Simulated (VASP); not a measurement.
# Zn (P6_3/mmc) in VASP: notebook, part 2 of 2

VASP 6.6.1. Earlier steps stand in the parts before.

## 3. Relaxation of cell and atoms, PBE, target pressure 22 GPa, at which the enthalpy is minimised

This run uses another cell than the first one, of 12.49 Å³/atom.

INCAR reads:

```
PREC     = Accurate       # precision mode
ENCUT    = 600            # plane-wave cutoff, eV
EDIFF    = 1E-7           # SCF threshold, eV
ISMEAR   = -1             # smearing method
SIGMA    = 0.08           # smearing width, eV
LREAL    = False          # projectors in reciprocal space
LASPH    = True           # aspherical terms in the spheres
NELM     = 100            # most SCF steps
ALGO     = Normal         # electronic algorithm
ISIF     = 3              # what is computed and relaxed
LWAVE    = False          # write WAVECAR
LCHARG   = False          # write CHGCAR
GGA      = PE             # functional
IBRION   = 2              # ionic algorithm
NSW      = 60             # ionic steps
EDIFFG   = -0.005         # ionic threshold
PSTRESS  = 220.0
```

KPOINTS reads:

```
regular mesh
0
Gamma
  17 17 9
```

POSCAR reads:

```
Zn
1.0
    2.6109253108      0.0000000000      0.0000000000
   -1.3054626554      2.2611276465      0.0000000000
    0.0000000000      0.0000000000      4.2296990035
Zn
2
Direct
    0.3333333333      0.6666666667      0.2500000000
    0.6666666667      0.3333333333      0.7500000000
```

Potentials or basis: VASP PAW PBE potentials, release 64 (Zn).

Command:

```sh
$ cat potpaw_PBE.64/Zn/POTCAR > POTCAR
$ mpirun -np 1 vasp_std > vasp.out
```

OUTCAR:

```text
PREC = Accurate
   ENCUT = 600
   EDIFF = 1E-7
   ISMEAR = -1
   LREAL = False
   LASPH = True
   NELM = 100
   ISIF = 3
   GGA = PE
   IBRION = 2
   NSW = 60
   EDIFFG = -0.005
   PSTRESS = 220.0

 ion  position               nearest neighbor table
   1  0.333  0.667  0.250-   2 2.60   2 2.60   2 2.60   2 2.60   2 2.60   2 2.60
   2  0.667  0.333  0.750-   1 2.60   1 2.60   1 2.60   1 2.60   1 2.60   1 2.60

  LATTYP: Found a hexagonal cell.
 ALAT       =     2.6109253108
 C/A-ratio  =     1.6200000000

  Lattice vectors:

 A1 = (   2.6109253108,   0.0000000000,   0.0000000000)
 A2 = (  -1.3054626554,   2.2611276465,   0.0000000000)
 A3 = (   0.0000000000,   0.0000000000,   4.2296990035)

Analysis of symmetry for initial positions (statically):
=====================================================================
 Subroutine PRICEL returns:
 Original cell was already a primitive cell.

 Routine SETGRP: Setting up the symmetry group for a
 hexagonal supercell.

 Subroutine GETGRP returns: Found 24 space group operations
 (whereof 12 operations were pure point group operations)
 out of a pool of 24 trial point group operations.

The static configuration has the point symmetry D_3d.
 The point group associated with its full space group is D_6h.

Analysis of symmetry for dynamics (positions and initial velocities):
=====================================================================
 Subroutine PRICEL returns:
 Original cell was already a primitive cell.

 Routine SETGRP: Setting up the symmetry group for a
 hexagonal supercell.

 Subroutine GETGRP returns: Found 24 space group operations
 (whereof 12 operations were pure point group operations)
 out of a pool of 24 trial point group operations.

The dynamic configuration has the point symmetry D_3d.
 The point group associated with its full space group is D_6h.

 Subroutine INISYM returns: Found 24 space group operations
 (whereof 12 operations are pure point group operations),
 and found     1 'primitive' translations

----------------------------------------------------------------------------------------

                                     Primitive cell

  volume of cell :      24.9706

  direct lattice vectors                    reciprocal lattice vectors
     2.610925311  0.000000000  0.000000000     0.383005977  0.221128604  0.000000000
    -1.305462655  2.261127646  0.000000000     0.000000000  0.442257208  0.000000000
     0.000000000  0.000000000  4.229699004     0.000000000  0.000000000  0.236423443

  length of vectors
     2.610925311  2.610925311  4.229699004     0.442257208  0.442257208  0.236423443

  position of ions in fractional coordinates (direct lattice)
     0.333333333  0.666666667  0.250000000
     0.666666667  0.333333333  0.750000000

  ion indices of the primitive-cell ions
   primitive index   ion index
                 1           1
                 2           2

----------------------------------------------------------------------------------------

[... 57 lines left out ...]
   NGX,Y,Z   is equivalent  to a cutoff of  15.28, 15.28, 14.15 a.u.
   NGXF,Y,Z  is equivalent  to a cutoff of  30.56, 30.56, 28.30 a.u.
 SYSTEM =  unknown system
   PREC   = accura    normal or accurate (medium, high low for compatibility)
   ISTART =      0    job   : 0-new  1-cont  2-samecut
   ICHARG =      2    charge: 1-file 2-atom 10-const
   ISPIN  =      1    spin polarized calculation?
   LNONCOLLINEAR =      F non collinear calculations
   LSORBIT =      F    spin-orbit coupling
   LASPH  =      T    aspherical Exc in radial PAW
   ENCUT  =  600.0 eV  44.10 Ry    6.64 a.u.   5.21  5.21  8.45*2*pi/ulx,y,z
   NELM   =    100;   NELMIN=  2; NELMDL= -5     # of ELM steps
   EDIFF  = 0.1E-06   stopping-criterion for ELM
   LREAL  =      F    real-space projection
   EDIFFG = -.5E-02   stopping-criterion for IOM
   NSW    =     60    number of steps for IOM
   IBRION =      2    ionic relax: 0-MD 1-quasi-New 2-CG
   NFREE  =      1    steps in history (QN), initial steepest desc. (CG)
   ISIF   =      3    stress and relaxation
   ISYM   =      2    0-nonsym 1-usesym 2-fastsym
   POTIM  = 0.5000    time-step for ionic-motion
   TEBEG  =    0.0;   TEEND  =   0.0 temperature during run
   PSTRESS=  220.0 pullay stress
   NELECT =      24.0000    total number of electrons
   NUPDOWN=      -1.0000    fix difference up-down
   EMIN   =  10.00;   EMAX   =-10.00  energy-range for DOS
   EFERMI =   0.00;   METHOD = LEGACY
   ISMEAR =    -1;   SIGMA  =   0.08  broadening in eV -4-tet -1-fermi 0-gaus
   EFERMI_NEDOS =   21; number of points for ismear=-14 and -15
   IALGO  =     38    algorithm
   IMIX   =      4    mixing-type and parameters
     AMIX     =   0.40;   BMIX     =  1.00
     AMIX_MAG =   1.60;   BMIX_MAG =  1.00
  volume/ion in A,a.u.               =      12.49        84.25
  Fermi-wavevector in a.u.,A,eV,Ry     =   1.615606  3.053054 35.513713  2.610184
  Thomas-Fermi vector in A             =   2.710327
   LORBIT       =      0    0 simple, 1 ext, 2 COOP (PROOUT), +10 PAW based schemes
   GGA     = PE    functional components
   LHFCALC =     F    Hartree Fock is set to
   AEXX    =    0.0000 exact exchange contribution
   IVDW    =     0    specifies the selected vdW correction
   LEPSILON=     F    determine dielectric tensor
   LRPA    =     F    only Hartree local field effects (RPA)
 conjugate gradient relaxation of ions
 non-spin polarized calculation
  energy-cutoff  :      600.00
  volume of cell :       24.97
 maximum number of plane-waves:       848
 NGX is ok and might be reduce to    24

--------------------------------------- Ionic step        1  -------------------------------------------

 number of electron      24.0000019 magnetization

 Free energy of the ion-electron system (eV)
  ---------------------------------------------------
  ext. energy  EPLUGINS =         0.00000000
  ---------------------------------------------------
  free energy    TOTEN  =        -1.90934081 eV

  energy without entropy =       -1.89854668  energy(sigma->0) =       -1.90394375

------------------------ aborting loop because EDIFF is reached ----------------------------------------

  FORCE on cell =-STRESS in cart. coord.  units (eV):
  Direction    XX          YY          ZZ          XY          YZ          ZX
  --------------------------------------------------------------------------------------
  -------------------------------------------------------------------------------------
  Total        3.2077085      3.2077085      3.6515836     -0.0000000     -0.0000000      0.0000000
  in kB      205.8147456    205.8147456    234.2948995     -0.0000000     -0.0000000      0.0000000
  external PRESSURE =      -4.6918698 kB  Pullay stress =     220.0000000 kB
[... 97 lines left out ...]
  energy  without entropy=       -1.8360696565  energy(sigma->0) =       -1.83913567

  enthalpy is  TOTEN    =         1.5124640100 eV   P V=        3.3546656985

[... ionic steps 4 to 10 ...]

--------------------------------------- Ionic step       11  -------------------------------------------

 number of electron      23.9999979 magnetization

------------------------ aborting loop because EDIFF is reached ----------------------------------------
[... 71 lines left out ...]
--------------------------------------- Ionic step       13  -------------------------------------------

 number of electron      23.9999979 magnetization

 Free energy of the ion-electron system (eV)
  ---------------------------------------------------
  ext. energy  EPLUGINS =         0.00000000
  ---------------------------------------------------
  free energy    TOTEN  =        -1.91603113 eV

  energy without entropy =       -1.90978983  energy(sigma->0) =       -1.91291048

 E-fermi :   4.9041     XC(G=0): -12.6472

 val. band max:        4.8675994315   @ k =   0.2941   0.2941   0.3333
 cond. band min:       5.0230725525   @ k =   0.2941   0.0588   0.0000
 fundamental gap:      0.1554731210
 Fermi energy:         4.9040899350

 k-point     1 :       0.0000    0.0000    0.0000
  band No.  band energies     occupation
      1      -7.4250      2.00000
      2      -4.7911      2.00000
      3      -3.7257      2.00000
      4      -3.5708      2.00000
      5      -3.5708      2.00000
      6      -3.4620      2.00000
[... 433 lines left out ...]
      3      -3.9903      2.00000
      4      -3.9810      2.00000
      5      -3.5678      2.00000
      6      -3.5635      2.00000
[... 8 lines left out ...]
     15      11.4605      0.00000
     16      18.8239      0.00000

 [... further k-points ...]

------------------------ aborting loop because EDIFF is reached ----------------------------------------

  FORCE on cell =-STRESS in cart. coord.  units (eV):
  Direction    XX          YY          ZZ          XY          YZ          ZX
  --------------------------------------------------------------------------------------
  -------------------------------------------------------------------------------------
  Total        3.4238102      3.4238102      3.4301309      0.0000000      0.0000000     -0.0000000
  in kB      220.0815195    220.0815195    220.4878112      0.0000000      0.0000000     -0.0000000
  external PRESSURE =       0.2169501 kB  Pullay stress =     220.0000000 kB
[... 21 lines left out ...]
  energy  without entropy=       -1.9097898256  energy(sigma->0) =       -1.91291048

  enthalpy is  TOTEN    =         1.5065108699 eV   P V=        3.4225420031

 reached required accuracy - stopping structural energy minimisation
```

It took 7.9 min on 1 thread of Intel Xeon 8259CL, shared host; peak memory 0.21 GiB.

Results:

```
Free energy                                                : -1.9160 eV
Relaxed volume                                             : 12.46 Å³/atom
Relaxed cell                                               : a = 2.565 Å, b = 2.565 Å, c = 4.374 Å, α = 90.00°, β = 90.00°, γ = 120.00°
Space group after relaxing (to 0.1 Å)                      : P6_3/mmc (No. 194)
Energy change on relaxing (the run minimises the enthalpy) : -3.3 meV/atom
Ionic steps                                                : 13
Pressure after relaxing                                    : 22.0 GPa
Band gap on the k mesh                                     : zero (bands 12 and 13 overlap by 3.44 eV)
```

The path:
```tsv
step	energy change (eV)	largest force (eV/Å)	pressure (GPa)	volume (Å³)
1	0.0000	0.0000	21.53	24.97
2	0.0147	0.0000	22.47	24.84
3	0.0671	0.0000	25.63	24.43
4	0.0455	0.0000	24.37	24.58
5	0.0515	0.0000	24.76	24.54
6	0.0485	0.0000	24.63	24.55
7	0.0407	0.0000	24.44	24.60
8	0.0378	0.0000	24.36	24.62
9	0.0254	0.0000	23.73	24.70
10	-0.0072	0.0000	22.01	24.93
11	-0.0064	0.0000	22.06	24.92
12	-0.0065	0.0000	22.08	24.92
13	-0.0067	0.0000	22.02	24.93
```

Final structure:
```
CELL_PARAMETERS angstrom
2.56514 0.00000 0.00000
-1.28257 2.22147 0.00000
0.00000 0.00000 4.37406
ATOMIC_POSITIONS crystal
Zn 0.33333 0.66667 0.25000
Zn 0.66667 0.33333 0.75000
```

Caveat: the cell is relaxed towards a set pressure, so the run minimises the enthalpy, not the energy.

The gap in the log of VASP goes by the Fermi energy; the results here count the filled bands.